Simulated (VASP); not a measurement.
# Y (P6_3/mmc) in VASP: single point with PBEsol

Aim: the single point of Y with PBEsol.

All numbers are computed with VASP 6.6.1; they aren't measurements. Logs are shortened: lines on timing, memory, paths and dates and some standing lists are left out, and cuts for length are marked.

## Step 1: The cell of the first run

Symmetry: P6_3/mmc, No. 194, hexagonal system. The conventional cell has a = 3.599 Å, b = 3.599 Å, c = 5.582 Å, α = 90.00°, β = 90.00°, γ = 120.00°. Within 4.6 Å of Y (site symmetry -6m2) lie 12 Y at 3.48 to 3.60 Å.

## Step 2: Single point, PBEsol

INCAR reads:

```
SYSTEM = Y
ALGO     = Normal         ! electronic algorithm
EDIFF    = 1E-6           ! SCF threshold, eV
ENCUT    = 500            ! plane-wave cutoff, eV
GGA      = PS             ! functional
GGA_COMPAT= .FALSE.      
ISIF     = 2              ! what is computed and relaxed
ISMEAR   = 0              ! smearing method
LASPH    = .TRUE.         ! aspherical terms in the spheres
LCHARG   = .TRUE.         ! write CHGCAR
LELF     = .TRUE.         ! ELF
LREAL    = .FALSE.        ! projectors in reciprocal space
LVHAR    = .TRUE.       
LWAVE    = .FALSE.        ! write WAVECAR
NBANDS   = 18             ! bands
NELM     = 120            ! most SCF steps
PREC     = Accurate       ! precision mode
SIGMA    = 0.1            ! smearing width, eV
```

KPOINTS reads:

```
k-points
0
G
  15 15 8
  0 0 0
```

POSCAR reads:

```
Y
1.0
    3.5991554555      0.0000000029      0.0000000000
   -1.7995777302      3.1169600552      0.0000000000
    0.0000000000      0.0000000000      5.5816203890
Y
2
Direct
    0.3333333333      0.6666666667      0.2500000000
    0.6666666667      0.3333333333      0.7500000000
```

Potentials or basis: VASP PAW PBE potentials, release 64 (Y_sv).

The run is started by

```console
cat potpaw_PBE.64/Y_sv/POTCAR > POTCAR
mpirun -np 1 vasp_std > vasp.out
```

OUTCAR:

```text
SYSTEM = Y
   EDIFF = 1E-6
   ENCUT = 500
   GGA = PS
   ISIF = 2
   ISMEAR = 0
   LASPH = .TRUE.
   LREAL = .FALSE.
   NELM = 120
   PREC = Accurate

 ion  position               nearest neighbor table
   1  0.333  0.667  0.250-   2 3.48   2 3.48   2 3.48   2 3.48   2 3.48   2 3.48
   2  0.667  0.333  0.750-   1 3.48   1 3.48   1 3.48   1 3.48   1 3.48   1 3.48

  LATTYP: Found a hexagonal cell.
 ALAT       =     3.5991554555
 C/A-ratio  =     1.5508139223

  Lattice vectors:

 A1 = (   3.5991554555,   0.0000000029,   0.0000000000)
 A2 = (  -1.7995777302,   3.1169600552,   0.0000000000)
 A3 = (   0.0000000000,   0.0000000000,   5.5816203890)

Analysis of symmetry for initial positions (statically):
=====================================================================
 Subroutine PRICEL returns:
 Original cell was already a primitive cell.

 Routine SETGRP: Setting up the symmetry group for a
 hexagonal supercell.

 Subroutine GETGRP returns: Found 24 space group operations
 (whereof 12 operations were pure point group operations)
 out of a pool of 24 trial point group operations.

The static configuration has the point symmetry D_3d.
 The point group associated with its full space group is D_6h.

Analysis of symmetry for dynamics (positions and initial velocities):
=====================================================================
 Subroutine PRICEL returns:
 Original cell was already a primitive cell.

 Routine SETGRP: Setting up the symmetry group for a
 hexagonal supercell.

 Subroutine GETGRP returns: Found 24 space group operations
 (whereof 12 operations were pure point group operations)
 out of a pool of 24 trial point group operations.

The dynamic configuration has the point symmetry D_3d.
 The point group associated with its full space group is D_6h.

 Subroutine INISYM returns: Found 24 space group operations
 (whereof 12 operations are pure point group operations),
 and found     1 'primitive' translations

----------------------------------------------------------------------------------------

                                     Primitive cell

  volume of cell :      62.6170

  direct lattice vectors                    reciprocal lattice vectors
     3.599155456  0.000000003  0.000000000     0.277842958  0.160412707  0.000000000
    -1.799577730  3.116960055  0.000000000    -0.000000000  0.320825414  0.000000000
     0.000000000  0.000000000  5.581620389     0.000000000  0.000000000  0.179159443

  length of vectors
     3.599155456  3.599155455  5.581620389     0.320825414  0.320825414  0.179159443

  position of ions in fractional coordinates (direct lattice)
     0.333333333  0.666666667  0.250000000
     0.666666667  0.333333333  0.750000000

  ion indices of the primitive-cell ions
   primitive index   ion index
                 1           1
                 2           2

----------------------------------------------------------------------------------------

 KPOINTS: k-points

Automatic generation of k-mesh.
 Grid dimensions read from file:
 generate k-points for:   15   15    8

 Generating k-lattice:

  Cartesian coordinates                     Fractional coordinates (reciprocal lattice)
     0.018522864  0.010694180  0.000000000     0.066666667  0.000000000  0.000000000
    -0.000000000  0.021388361  0.000000000     0.000000000  0.066666667  0.000000000
     0.000000000  0.000000000  0.022394930     0.000000000  0.000000000  0.125000000

  Length of vectors
     0.021388361  0.021388361  0.022394930

  Shift w.r.t. Gamma in fractional coordinates (k-lattice)
     0.000000000  0.000000000  0.000000000

 Subroutine IBZKPT returns following result:
 ===========================================

 Found    135 irreducible k-points:

 Following reciprocal coordinates:
            Coordinates               Weight
  0.000000  0.000000  0.000000      1.000000
  0.066667  0.000000  0.000000      6.000000
  0.133333 -0.000000  0.000000      6.000000
  0.200000 -0.000000  0.000000      6.000000
  0.266667 -0.000000  0.000000      6.000000
  0.333333  0.000000  0.000000      6.000000
[... 16 lines left out ...]
  0.333333  0.200000  0.000000     12.000000
  0.400000  0.200000  0.000000      6.000000
 [... further k-points ...]
   k-points           NKPTS =    135   k-points in BZ     NKDIM =    135   number of bands    NBANDS=     18
   number of dos      NEDOS =    301   number of ions     NIONS =      2
   total plane-waves  NPLWV =  32928
   dimension x,y,z NGX =    28 NGY =   28 NGZ =   42
   dimension x,y,z NGXF=    56 NGYF=   56 NGZF=   84
   ions per type =               2
   NGX,Y,Z   is equivalent  to a cutoff of  12.93, 12.93, 12.51 a.u.
   NGXF,Y,Z  is equivalent  to a cutoff of  25.87, 25.87, 25.02 a.u.
 SYSTEM =  Y
   PREC   = accura    normal or accurate (medium, high low for compatibility)
   ISTART =      0    job   : 0-new  1-cont  2-samecut
   ICHARG =      2    charge: 1-file 2-atom 10-const
   ISPIN  =      1    spin polarized calculation?
   LNONCOLLINEAR =      F non collinear calculations
   LSORBIT =      F    spin-orbit coupling
   LASPH  =      T    aspherical Exc in radial PAW
   ENCUT  =  500.0 eV  36.75 Ry    6.06 a.u.   6.56  6.56 10.18*2*pi/ulx,y,z
   NELM   =    120;   NELMIN=  2; NELMDL= -5     # of ELM steps
   EDIFF  = 0.1E-05   stopping-criterion for ELM
   LREAL  =      F    real-space projection
   EDIFFG = 0.1E-04   stopping-criterion for IOM
   NSW    =      0    number of steps for IOM
   IBRION =     -1    ionic relax: 0-MD 1-quasi-New 2-CG
   NFREE  =      0    steps in history (QN), initial steepest desc. (CG)
   ISIF   =      2    stress and relaxation
   ISYM   =      2    0-nonsym 1-usesym 2-fastsym
   POTIM  = 0.5000    time-step for ionic-motion
   TEBEG  =    0.0;   TEEND  =   0.0 temperature during run
   PSTRESS=    0.0 pullay stress
   NELECT =      22.0000    total number of electrons
   NUPDOWN=      -1.0000    fix difference up-down
   EMIN   =  10.00;   EMAX   =-10.00  energy-range for DOS
   EFERMI =   0.00;   METHOD = LEGACY
   ISMEAR =     0;   SIGMA  =   0.10  broadening in eV -4-tet -1-fermi 0-gaus
   EFERMI_NEDOS =   21; number of points for ismear=-14 and -15
   IALGO  =     38    algorithm
   IMIX   =      4    mixing-type and parameters
     AMIX     =   0.40;   BMIX     =  1.00
     AMIX_MAG =   1.60;   BMIX_MAG =  1.00
  volume/ion in A,a.u.               =      31.31       211.28
  Fermi-wavevector in a.u.,A,eV,Ry     =   1.155185  2.182984 18.156338  1.334453
  Thomas-Fermi vector in A             =   2.291816
   LORBIT       =      0    0 simple, 1 ext, 2 COOP (PROOUT), +10 PAW based schemes
   GGA     = PS    functional components
   LHFCALC =     F    Hartree Fock is set to
   AEXX    =    0.0000 exact exchange contribution
   IVDW    =     0    specifies the selected vdW correction
   LEPSILON=     F    determine dielectric tensor
   LRPA    =     F    only Hartree local field effects (RPA)
 non-spin polarized calculation
 Gauss-broadening in eV      SIGMA  =   0.10
  energy-cutoff  :      500.00
  volume of cell :       62.62
 maximum number of plane-waves:      1641
 NGX is ok and might be reduce to    28

 number of electron      22.0000002 magnetization

 Free energy of the ion-electron system (eV)
  ---------------------------------------------------
  ext. energy  EPLUGINS =         0.00000000
  ---------------------------------------------------
  free energy    TOTEN  =       -13.64910682 eV

  energy without entropy =      -13.63177638  energy(sigma->0) =      -13.64044160

 E-fermi :   3.1115     XC(G=0):  -9.7222

 val. band max:        3.1004066344   @ k =   0.3333   0.2667   0.3750
 cond. band min:       3.1247998876   @ k =   0.3333   0.2667   0.5000
 fundamental gap:      0.0243932532
 Fermi energy:         3.1114828336

 k-point     1 :       0.0000    0.0000    0.0000
  band No.  band energies     occupation
      1     -39.3650      2.00000
      2     -39.2697      2.00000
      3     -19.7346      2.00000
      4     -19.1720      2.00000
      5     -19.1720      2.00000
      6     -19.0611      2.00000
[... 10 lines left out ...]
     17       5.9317      0.00000
     18       5.9317      0.00000

 k-point     2 :       0.0667    0.0000    0.0000
  band No.  band energies     occupation
      1     -39.3622      2.00000
      2     -39.2688      2.00000
      3     -19.7252      2.00000
      4     -19.1906      2.00000
      5     -19.1785      2.00000
      6     -19.0807      2.00000
[... 10 lines left out ...]
     17       5.7977      0.00000
     18       5.8341      0.00000

 k-point     3 :       0.1333   -0.0000    0.0000
  band No.  band energies     occupation
      1     -39.3545      2.00000
      2     -39.2665      2.00000
      3     -19.6978      2.00000
      4     -19.2431      2.00000
      5     -19.1965      2.00000
      6     -19.1354      2.00000
[... 10 lines left out ...]
     17       5.8132      0.00000
     18       5.8866      0.00000

 k-point     4 :       0.2000   -0.0000    0.0000
  band No.  band energies     occupation
      1     -39.3426      2.00000
      2     -39.2634      2.00000
      3     -19.6548      2.00000
      4     -19.3208      2.00000
      5     -19.2219      2.00000
      6     -19.2135      2.00000
[... 10 lines left out ...]
     17       6.1851      0.00000
     18       6.2971      0.00000

 k-point     5 :       0.2667   -0.0000    0.0000
  band No.  band energies     occupation
      1     -39.3284      2.00000
      2     -39.2604      2.00000
      3     -19.6001      2.00000
      4     -19.4103      2.00000
      5     -19.2998      2.00000
      6     -19.2501      2.00000
[... 10 lines left out ...]
     17       6.6431      0.00000
     18       6.8341      0.00000

 k-point     6 :       0.3333    0.0000    0.0000
  band No.  band energies     occupation
      1     -39.3136      2.00000
      2     -39.2587      2.00000
      3     -19.5392      2.00000
      4     -19.4960      2.00000
      5     -19.3793      2.00000
      6     -19.2762      2.00000
[... 10 lines left out ...]
     17       7.2112      0.00000
     18       7.4475      0.00000

 k-point     7 :       0.4000    0.0000    0.0000
  band No.  band energies     occupation
      1     -39.3006      2.00000
      2     -39.2588      2.00000
      3     -19.5628      2.00000
      4     -19.4810      2.00000
      5     -19.4396      2.00000
      6     -19.2961      2.00000
[... 10 lines left out ...]
     17       7.9179      0.00000
     18       8.0636      0.00000

 k-point     8 :       0.4667   -0.0000    0.0000
  band No.  band energies     occupation
      1     -39.2925      2.00000
      2     -39.2599      2.00000
      3     -19.5993      2.00000
      4     -19.4721      2.00000
      5     -19.4408      2.00000
      6     -19.3069      2.00000
[... 10 lines left out ...]
     17       8.6202      0.00000
     18       8.7781      0.00000
[... 229 lines left out ...]
     17       7.9066      0.00000
     18       8.6669      0.00000

 k-point    20 :       0.4000    0.1333    0.0000
  band No.  band energies     occupation
      1     -39.2882      2.00000
      2     -39.2608      2.00000
      3     -19.5793      2.00000
      4     -19.4555      2.00000
      5     -19.4190      2.00000
      6     -19.3421      2.00000
[... 10 lines left out ...]
     17       8.2815      0.00000
     18       8.7430      0.00000

 k-point    21 :       0.2000    0.2000    0.0000
  band No.  band energies     occupation
      1     -39.3098      2.00000
      2     -39.2585      2.00000
      3     -19.5233      2.00000
      4     -19.4473      2.00000
      5     -19.4321      2.00000
      6     -19.2682      2.00000
[... 10 lines left out ...]
     17       7.2551      0.00000
     18       7.9880      0.00000

 k-point    22 :       0.2667    0.2000    0.0000
  band No.  band energies     occupation
      1     -39.2972      2.00000
      2     -39.2590      2.00000
      3     -19.5069      2.00000
      4     -19.4652      2.00000
      5     -19.4485      2.00000
      6     -19.3123      2.00000
[... 10 lines left out ...]
     17       7.7912      0.00000
     18       8.6270      0.00000

 k-point    23 :       0.3333    0.2000    0.0000
  band No.  band energies     occupation
      1     -39.2868      2.00000
      2     -39.2611      2.00000
      3     -19.5473      2.00000
      4     -19.4456      2.00000
      5     -19.4121      2.00000
      6     -19.3572      2.00000
[... 10 lines left out ...]
     17       8.1328      0.00000
     18       8.6161      0.00000

 k-point    24 :       0.4000    0.2000    0.0000
  band No.  band energies     occupation
      1     -39.2822      2.00000
      2     -39.2628      2.00000
      3     -19.5614      2.00000
      4     -19.4372      2.00000
      5     -19.3862      2.00000
      6     -19.3809      2.00000
[... 10 lines left out ...]
     17       8.2888      0.00000
     18       8.6171      0.00000

 [... further k-points ...]

------------------------ aborting loop because EDIFF is reached ----------------------------------------

  FORCE on cell =-STRESS in cart. coord.  units (eV):
  Direction    XX          YY          ZZ          XY          YZ          ZX
  --------------------------------------------------------------------------------------
  -------------------------------------------------------------------------------------
  Total       -0.0530206     -0.0530206     -0.0495103     -0.0000000      0.0000000      0.0000000
  in kB       -1.3566362     -1.3566362     -1.2668178     -0.0000000      0.0000000      0.0000000
  external PRESSURE =      -1.3266967 kB  Pullay stress =       0.0000000 kB

 VOLUME and BASIS-vectors are now :
 -----------------------------------------------------------------------------
  energy-cutoff  :      500.00
  volume of cell :       62.62
      direct lattice vectors                 reciprocal lattice vectors
     3.599155456  0.000000003  0.000000000     0.277842958  0.160412707  0.000000000
    -1.799577730  3.116960055  0.000000000    -0.000000000  0.320825414  0.000000000
     0.000000000  0.000000000  5.581620389     0.000000000  0.000000000  0.179159443

 POSITION                                       TOTAL-FORCE (eV/Angst)
 -----------------------------------------------------------------------------------
     -0.00000      2.07797      1.39541         0.000000      0.000000      0.000000
      1.79958      1.03899      4.18622        -0.000000     -0.000000      0.000000
 -----------------------------------------------------------------------------------
    total drift:                               -0.000000      0.000000     -0.000000

  FREE ENERGIE OF THE ION-ELECTRON SYSTEM (eV)
  ---------------------------------------------------
  free  energy   TOTEN  =       -13.6491068217 eV

  energy  without entropy=      -13.6317763813  energy(sigma->0) =      -13.64044160
```

Run time: 2.4 min. Hardware: 1 thread of Intel Xeon 8481C, shared host; peak memory 0.28 GiB.

What came out:

* Free energy: -13.6491 eV
* Pressure: -0.1 GPa
* Band gap on the k mesh: zero (bands 11 and 12 overlap by 1.59 eV)

Caveat: the PAW data sets were made with another functional, which shifts forces and pressure a little.

The gap in the log of VASP goes by the Fermi energy; the results here count the filled bands.